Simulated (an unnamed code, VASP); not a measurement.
Tl2F in VASP and in the unnamed code

```xyz
3
Lattice="5.2145 0.0000 0.0000 -2.6072 4.5159 0.0000 0.0000 0.0000 3.2837" Properties=species:S:1:pos:R:3 pbc="T T T"
Tl    0.0000    3.0106    1.6418
Tl    2.6072    1.5053    1.6418
F     0.0000    0.0000    0.0000
```

Change from the starting cell: species swapped into the EuHg2 type (P6/mmm, No. 191).

Alike in both runs: functional PBE; k mesh 12 × 12 × 14; occupations gaussian, width 0.1 eV; no spin polarisation.

The unnamed code relaxed the structure, and its values are those at the end. VASP's run is a single point on that final structure, the one shown.

|  | VASP | unnamed code |
| --- | --- | --- |
| version | VASP 6.6.1 | unnamed code |
| potentials or method | VASP PAW PBE potentials, release 64 (Tl_d, F) | scalar-relativistic, plane waves, PAW |
| plane-wave cutoff (eV) | 520 | 420 |
| valence electrons in the cell | 33 | 33 |

```csv
,VASP,unnamed code,unnamed code less VASP
gap on the k mesh at the Fermi level (eV),none,none,-
pressure (GPa),-0.1,0.0,+0.12
```

A gap of «none» marks a metal or a gap that the smearing closes.

Spin-orbit coupling is off throughout.

How long it took:

- unnamed code: 138 s of wall time on 1 thread of an Arm Neoverse N1, started by `dft run input.yaml --threads 1 --pin off --max-ram 2560MiB --backend cpu --events-out ev --progress --plain --runs-dir out`.

Each run was timed once on a host shared with other jobs, which can slow it. The unnamed code's time covers its whole relaxation, of 6 steps. The unnamed code was a development build. These times show the scale of the cost.
